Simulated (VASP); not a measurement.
# In2O3 (R-3c) in VASP: notebook

In2O3 is run at these levels: PBE; tasks: single point.

All numbers are computed with VASP 6.6.1; they aren't measurements. Logs are shortened: lines on timing, memory, paths and dates and some standing lists are left out, and cuts for length are marked.

### Step 1. The cell of the first run

The structure is trigonal, space group R-3c (No. 167). Conventional cell: a = 5.487 Å, b = 5.487 Å, c = 14.510 Å, α = 90.00°, β = 90.00°, γ = 120.00°. Within 2.8 Å of In (site symmetry 3) lie 6 O at 2.12 to 2.26 Å. O (site symmetry 2) has 4 In at 2.12 to 2.26 Å and 8 O at 2.81 to 3.10 Å within 3.2 Å.

### Step 2. Single point, PBE

The input, INCAR:

```
PREC = Accurate
ENCUT = 520
EDIFF = 1E-6
ISMEAR = -1
SIGMA = 0.02
LREAL = F
LASPH = T
NELM = 100
ALGO = Normal
ISIF = 2
LWAVE = F
LCHARG = F
GGA = PE
NBANDS = 55
```

The input, KPOINTS:

```
regular mesh
0
Gamma
  7 7 7
```

The input, POSCAR:

```
In2O3
1.0
    2.7435000000      1.5839604635      4.8366666667
   -2.7435000000      1.5839604635      4.8366666667
    0.0000000000     -3.1679209270      4.8366666667
In O
4 6
Direct
    0.3579176280      0.3579176280      0.3579176280
    0.1420823720      0.1420823720      0.1420823720
    0.6420823720      0.6420823720      0.6420823720
    0.8579176280      0.8579176280      0.8579176280
    0.5459193591      0.9540806409      0.2500000000
    0.2500000000      0.5459193591      0.9540806409
    0.9540806409      0.2500000000      0.5459193591
    0.4540806409      0.0459193591      0.7500000000
    0.7500000000      0.4540806409      0.0459193591
    0.0459193591      0.7500000000      0.4540806409
```

Potentials or basis: VASP PAW PBE potentials, release 64 (In_d, O).

The run is started by

```console
$ cat potpaw_PBE.64/In_d/POTCAR potpaw_PBE.64/O/POTCAR > POTCAR
$ mpirun -np 1 vasp_std > vasp.out
```

OUTCAR:

```text
PREC = Accurate
   ENCUT = 520
   EDIFF = 1E-6
   ISMEAR = -1
   LREAL = F
   LASPH = T
   NELM = 100
   ISIF = 2
   GGA = PE

 ion  position               nearest neighbor table
   1  0.358  0.358  0.358-   9 2.12   8 2.12  10 2.12   7 2.26   6 2.26   5 2.26   2 3.13   3 3.25
                             3 3.25   3 3.25   2 3.60   2 3.60   2 3.60   4 3.99   4 3.99   4 3.99
   2  0.142  0.142  0.142-  10 2.12   8 2.12   9 2.12   6 2.26   7 2.26   5 2.26   1 3.13   4 3.25
                             4 3.25   4 3.25   1 3.60   1 3.60   1 3.60   3 3.99   3 3.99   3 3.99
   3  0.642  0.642  0.642-   6 2.12   5 2.12   7 2.12  10 2.26   9 2.26   8 2.26   4 3.13   1 3.25
                             1 3.25   1 3.25   4 3.60   4 3.60   4 3.60   2 3.99   2 3.99   2 3.99
   4  0.858  0.858  0.858-   7 2.12   5 2.12   6 2.12   9 2.26  10 2.26   8 2.26   3 3.13   2 3.25
                             2 3.25   2 3.25   3 3.60   3 3.60   3 3.60   1 3.99   1 3.99   1 3.99
   5  0.546  0.954  0.250-   3 2.12   4 2.12   1 2.26   2 2.26
   6  0.250  0.546  0.954-   3 2.12   4 2.12   2 2.26   1 2.26
   7  0.954  0.250  0.546-   4 2.12   3 2.12   1 2.26   2 2.26
   8  0.454  0.046  0.750-   1 2.12   2 2.12   3 2.26   4 2.26
   9  0.750  0.454  0.046-   1 2.12   2 2.12   4 2.26   3 2.26
  10  0.046  0.750  0.454-   2 2.12   1 2.12   3 2.26   4 2.26

  LATTYP: Found a trigonal (rhomboedric) cell.
 ALAT       =     5.7817875648
 COS(alpha) =     0.5496857780

  Lattice vectors:

 A1 = (   2.7435000000,   1.5839604635,   4.8366666667)
 A2 = (  -2.7435000000,   1.5839604635,   4.8366666667)
 A3 = (   0.0000000000,  -3.1679209270,   4.8366666667)

Analysis of symmetry for initial positions (statically):
=====================================================================
 Subroutine PRICEL returns:
 Original cell was already a primitive cell.

 Routine SETGRP: Setting up the symmetry group for a
 trigonal (rhombohedral) supercell.

 Subroutine GETGRP returns: Found 12 space group operations
 (whereof  6 operations were pure point group operations)
 out of a pool of 12 trial point group operations.

The static configuration has the point symmetry S_6 .
 The point group associated with its full space group is D_3d.

Analysis of symmetry for dynamics (positions and initial velocities):
=====================================================================
 Subroutine PRICEL returns:
 Original cell was already a primitive cell.

 Routine SETGRP: Setting up the symmetry group for a
 trigonal (rhombohedral) supercell.

 Subroutine GETGRP returns: Found 12 space group operations
 (whereof  6 operations were pure point group operations)
 out of a pool of 12 trial point group operations.

The dynamic configuration has the point symmetry S_6 .
 The point group associated with its full space group is D_3d.

 Subroutine INISYM returns: Found 12 space group operations
 (whereof  6 operations are pure point group operations),
 and found     1 'primitive' translations

----------------------------------------------------------------------------------------

                                     Primitive cell

  volume of cell :     126.1092

  direct lattice vectors                    reciprocal lattice vectors
     2.743500000  1.583960463  4.836666667     0.182248952  0.105221482  0.068917988
    -2.743500000  1.583960463  4.836666667    -0.182248952  0.105221482  0.068917988
     0.000000000 -3.167920927  4.836666667     0.000000000 -0.210442963  0.068917988

  length of vectors
     5.781787565  5.781787565  5.781787565     0.221440578  0.221440578  0.221440578

  position of ions in fractional coordinates (direct lattice)
     0.357917628  0.357917628  0.357917628
     0.142082372  0.142082372  0.142082372
     0.642082372  0.642082372  0.642082372
     0.857917628  0.857917628  0.857917628
     0.545919359  0.954080641  0.250000000
     0.250000000  0.545919359  0.954080641
     0.954080641  0.250000000  0.545919359
     0.454080641  0.045919359  0.750000000
     0.750000000  0.454080641  0.045919359
     0.045919359  0.750000000  0.454080641

  ion indices of the primitive-cell ions
   primitive index   ion index
                 1           1
                 2           2
                 3           3
                 4           4
                 5           5
                 6           6
                 7           7
                 8           8
                 9           9
                10          10

----------------------------------------------------------------------------------------

 KPOINTS: regular mesh

Automatic generation of k-mesh.
 Grid dimensions read from file:
 generate k-points for:    7    7    7

 Generating k-lattice:

  Cartesian coordinates                     Fractional coordinates (reciprocal lattice)
     0.026035565  0.015031640  0.009845427     0.142857143  0.000000000 -0.000000000
    -0.026035565  0.015031640  0.009845427     0.000000000  0.142857143 -0.000000000
     0.000000000 -0.030063280  0.009845427    -0.000000000 -0.000000000  0.142857143

  Length of vectors
     0.031634368  0.031634368  0.031634368

  Shift w.r.t. Gamma in fractional coordinates (k-lattice)
     0.000000000  0.000000000  0.000000000

 Subroutine IBZKPT returns following result:
 ===========================================

 Found     44 irreducible k-points:

 Following reciprocal coordinates:
            Coordinates               Weight
  0.000000  0.000000  0.000000      1.000000
  0.142857  0.000000 -0.000000      6.000000
  0.285714 -0.000000 -0.000000      6.000000
  0.428571 -0.000000 -0.000000      6.000000
  0.142857  0.142857 -0.000000      6.000000
  0.285714  0.142857  0.000000     12.000000
[... 16 lines left out ...]
  0.285714  0.285714  0.142857      6.000000
  0.428571  0.285714  0.142857     12.000000
 [... further k-points ...]
   k-points           NKPTS =     44   k-points in BZ     NKDIM =     44   number of bands    NBANDS=     55
   number of dos      NEDOS =    301   number of ions     NIONS =     10
   total plane-waves  NPLWV = 110592
   dimension x,y,z NGX =    48 NGY =   48 NGZ =   48
   dimension x,y,z NGXF=    96 NGYF=   96 NGZF=   96
   ions per type =               4   6
   NGX,Y,Z   is equivalent  to a cutoff of  13.80, 13.80, 13.80 a.u.
   NGXF,Y,Z  is equivalent  to a cutoff of  27.60, 27.60, 27.60 a.u.
 SYSTEM =  unknown system
   PREC   = accura    normal or accurate (medium, high low for compatibility)
   ISTART =      0    job   : 0-new  1-cont  2-samecut
   ICHARG =      2    charge: 1-file 2-atom 10-const
   ISPIN  =      1    spin polarized calculation?
   LNONCOLLINEAR =      F non collinear calculations
   LSORBIT =      F    spin-orbit coupling
   LASPH  =      T    aspherical Exc in radial PAW
   ENCUT  =  520.0 eV  38.22 Ry    6.18 a.u.  10.75 10.75 10.75*2*pi/ulx,y,z
   NELM   =    100;   NELMIN=  2; NELMDL= -5     # of ELM steps
   EDIFF  = 0.1E-05   stopping-criterion for ELM
   LREAL  =      F    real-space projection
   EDIFFG = 0.1E-04   stopping-criterion for IOM
   NSW    =      0    number of steps for IOM
   IBRION =     -1    ionic relax: 0-MD 1-quasi-New 2-CG
   NFREE  =      0    steps in history (QN), initial steepest desc. (CG)
   ISIF   =      2    stress and relaxation
   ISYM   =      2    0-nonsym 1-usesym 2-fastsym
   POTIM  = 0.5000    time-step for ionic-motion
   TEBEG  =    0.0;   TEEND  =   0.0 temperature during run
   PSTRESS=    0.0 pullay stress
   NELECT =      88.0000    total number of electrons
   NUPDOWN=      -1.0000    fix difference up-down
   EMIN   =  10.00;   EMAX   =-10.00  energy-range for DOS
   EFERMI =   0.00;   METHOD = LEGACY
   ISMEAR =    -1;   SIGMA  =   0.02  broadening in eV -4-tet -1-fermi 0-gaus
   EFERMI_NEDOS =   21; number of points for ismear=-14 and -15
   IALGO  =     38    algorithm
   IMIX   =      4    mixing-type and parameters
     AMIX     =   0.40;   BMIX     =  1.00
     AMIX_MAG =   1.60;   BMIX_MAG =  1.00
  volume/ion in A,a.u.               =      12.61        85.10
  Fermi-wavevector in a.u.,A,eV,Ry     =   1.452068  2.744010 28.687886  2.108500
  Thomas-Fermi vector in A             =   2.569492
   LORBIT       =      0    0 simple, 1 ext, 2 COOP (PROOUT), +10 PAW based schemes
   GGA     = PE    functional components
   LHFCALC =     F    Hartree Fock is set to
   AEXX    =    0.0000 exact exchange contribution
   IVDW    =     0    specifies the selected vdW correction
   LEPSILON=     F    determine dielectric tensor
   LRPA    =     F    only Hartree local field effects (RPA)
 non-spin polarized calculation
  energy-cutoff  :      520.00
  volume of cell :      126.11
 maximum number of plane-waves:      3417
 NGX is ok and might be reduce to    48

 number of electron      88.0000010 magnetization

 Free energy of the ion-electron system (eV)
  ---------------------------------------------------
  ext. energy  EPLUGINS =         0.00000000
  ---------------------------------------------------
  free energy    TOTEN  =       -55.29258074 eV

  energy without entropy =      -55.29258074  energy(sigma->0) =      -55.29258074

 E-fermi :   6.0797     XC(G=0): -11.2374

 val. band max:        5.6338994245   @ k =   0.2857  -0.0000  -0.0000
 cond. band min:       6.9150619644   @ k =   0.0000   0.0000   0.0000
 fundamental gap:      1.2811625399
 Fermi energy:         6.0797416588

 k-point     1 :       0.0000    0.0000    0.0000
  band No.  band energies     occupation
      1     -12.0161      2.00000
      2     -11.1197      2.00000
      3     -11.1197      2.00000
      4     -10.9057      2.00000
      5     -10.9057      2.00000
      6     -10.8240      2.00000
[... 47 lines left out ...]
     54      15.5449      0.00000
[... 1333 lines left out ...]
     54      16.1795      0.00000
     55      16.6322      0.00000

 [... further k-points ...]

------------------------ aborting loop because EDIFF is reached ----------------------------------------

  FORCE on cell =-STRESS in cart. coord.  units (eV):
  Direction    XX          YY          ZZ          XY          YZ          ZX
  --------------------------------------------------------------------------------------
  -------------------------------------------------------------------------------------
  Total        7.4549805      7.4549805      5.9786949     -0.0000000      0.0000000      0.0000000
  in kB       94.7131722     94.7131722     75.9574299     -0.0000000      0.0000000      0.0000000
  external PRESSURE =      88.4612581 kB  Pullay stress =       0.0000000 kB

 VOLUME and BASIS-vectors are now :
 -----------------------------------------------------------------------------
  energy-cutoff  :      520.00
  volume of cell :      126.11
      direct lattice vectors                 reciprocal lattice vectors
     2.743500000  1.583960463  4.836666667     0.182248952  0.105221482  0.068917988
    -2.743500000  1.583960463  4.836666667    -0.182248952  0.105221482  0.068917988
     0.000000000 -3.167920927  4.836666667     0.000000000 -0.210442963  0.068917988

 POSITION                                       TOTAL-FORCE (eV/Angst)
 -----------------------------------------------------------------------------------
      0.00000      0.00000      5.19338         0.000000      0.000000     -0.024136
      0.00000      0.00000      2.06162         0.000000      0.000000      0.024136
      0.00000      0.00000      9.31662         0.000000      0.000000      0.024136
      0.00000      0.00000     12.44838         0.000000      0.000000     -0.024136
     -1.11979      1.58396      8.46417        -0.019181      0.000000     -0.000000
     -0.81185     -1.76175      8.46417         0.009591     -0.016612     -0.000000
      1.93165      0.17779      8.46417         0.009591      0.016612     -0.000000
      1.11979     -1.58396      6.04583         0.019181      0.000000     -0.000000
      0.81185      1.76175      6.04583        -0.009591      0.016612     -0.000000
     -1.93165     -0.17779      6.04583        -0.009591     -0.016612     -0.000000
 -----------------------------------------------------------------------------------
    total drift:                                0.000000     -0.000000     -0.000000

  FREE ENERGIE OF THE ION-ELECTRON SYSTEM (eV)
  ---------------------------------------------------
  free  energy   TOTEN  =       -55.2925807360 eV

  energy  without entropy=      -55.2925807360  energy(sigma->0) =      -55.29258074
```

Run time: 9 min. Hardware: 1 thread of Intel Xeon 6975P-C (Granite Rapids), shared host; peak memory 0.43 GiB.

What came out:

```
Free energy            : -55.2926 eV
Pressure               : 8.8 GPa
Largest force          : 0.024 eV/Å
Band gap on the k mesh : 1.28 eV (least direct gap 1.31 eV)
```

Forces on the atoms (eV/Å):
```
In   0.000  0.000 -0.024
In   0.000  0.000  0.024
In   0.000  0.000  0.024
In   0.000  0.000 -0.024
O   -0.019  0.000  0.000
O    0.010 -0.017  0.000
O    0.010  0.017  0.000
O    0.019  0.000  0.000
O   -0.010  0.017  0.000
O   -0.010 -0.017  0.000
```

Stress tensor (GPa, compression positive):
```
9.47 0.00 0.00
0.00 9.47 0.00
0.00 0.00 7.60
```

Levels at points of the mesh, in eV from the valence-band top:
```
           k point  band 41  band 42  band 43  band 44  band 45  band 46  band 47  band 48
(0.00, 0.00, 0.00)    -0.27    -0.27    -0.03    -0.03     1.28     5.54     6.29     7.29
```

Caveat: the cell stands under pressure; spin-orbit coupling is left out, which moves the levels of the heavy elements. A k mesh can miss the band edges.

### Step 3. Single point, PBE (z stretched by +1 %, then relaxed in part)

The input, INCAR:

```
SYSTEM = In2O3
PREC = Accurate ; ENCUT = 520
EDIFF = 1E-6 ; ISMEAR = -1
SIGMA = 0.02 ; LREAL = .FALSE.
LASPH = .TRUE. ; NELM = 60
ALGO = Normal ; ISIF = 2
LWAVE = .FALSE. ; LCHARG = .TRUE.
GGA = PE ; LELF = .TRUE.
LVHAR = .TRUE. ; NBANDS = 55
```

The input, KPOINTS:

```
Automatic mesh
0
G
  7 7 7
  0 0 0
```

The input, POSCAR:

```
In2O3
1.0
    2.7435000000      1.5839604635      4.8850333334
   -2.7435000000      1.5839604635      4.8850333334
    0.0000000000     -3.1679209270      4.8850333334
In O
4 6
Direct
    0.3572577199      0.3572577199      0.3572577199
    0.1427422801      0.1427422801      0.1427422801
    0.6427422801      0.6427422801      0.6427422801
    0.8572577199      0.8572577199      0.8572577199
    0.5461881508      0.9538118492      0.2500000000
    0.2500000000      0.5461881508      0.9538118492
    0.9538118492      0.2500000000      0.5461881508
    0.4538118492      0.0461881508      0.7500000000
    0.7500000000      0.4538118492      0.0461881508
    0.0461881508      0.7500000000      0.4538118492
```

Potentials or basis: VASP PAW PBE potentials, release 64 (In_d, O).

The run is started by

```console
$ cat potpaw_PBE.64/In_d/POTCAR potpaw_PBE.64/O/POTCAR > POTCAR
$ mpirun -np 1 vasp_std > vasp.out
```

Run time: 11 min. Hardware: 1 thread of Intel Xeon 6975P-C (Granite Rapids), shared host; peak memory 0.44 GiB.

Results (log left out):

| Property | Result |
| --- | --- |
| Free energy | -55.3461 eV |
| Pressure | 7.2 GPa |
| Largest force | 0.013 eV/Å |
| Band gap on the k mesh | 1.23 eV (least direct gap 1.25 eV) |

Forces in eV/Å, atoms in the order of the input:
```
In   0.000  0.000 -0.013
In   0.000  0.000  0.013
In   0.000  0.000  0.013
In   0.000  0.000 -0.013
O   -0.012  0.000  0.000
O    0.006 -0.011  0.000
O    0.006  0.011  0.000
O    0.012  0.000  0.000
O   -0.006  0.011  0.000
O   -0.006 -0.011  0.000
```

Stress tensor (GPa, compression positive):
```
8.12 0.00 0.00
0.00 8.12 0.00
0.00 0.00 5.42
```

Levels at points of the mesh, in eV from the valence-band top:
```csv
k point,band 40,band 41,band 42,band 43,band 44,band 45,band 46,band 47,band 48,band 49
"(0.00, 0.00, 0.00)",-0.39,-0.26,-0.26,-0.02,-0.02,1.23,5.53,6.20,7.31,9.11
```

Caveat: the cell differs from its parent crystal (z stretched by +1 %, then relaxed in part); the cell stands under pressure; spin-orbit coupling is left out, which moves the levels of the heavy elements. A k mesh can miss the band edges.
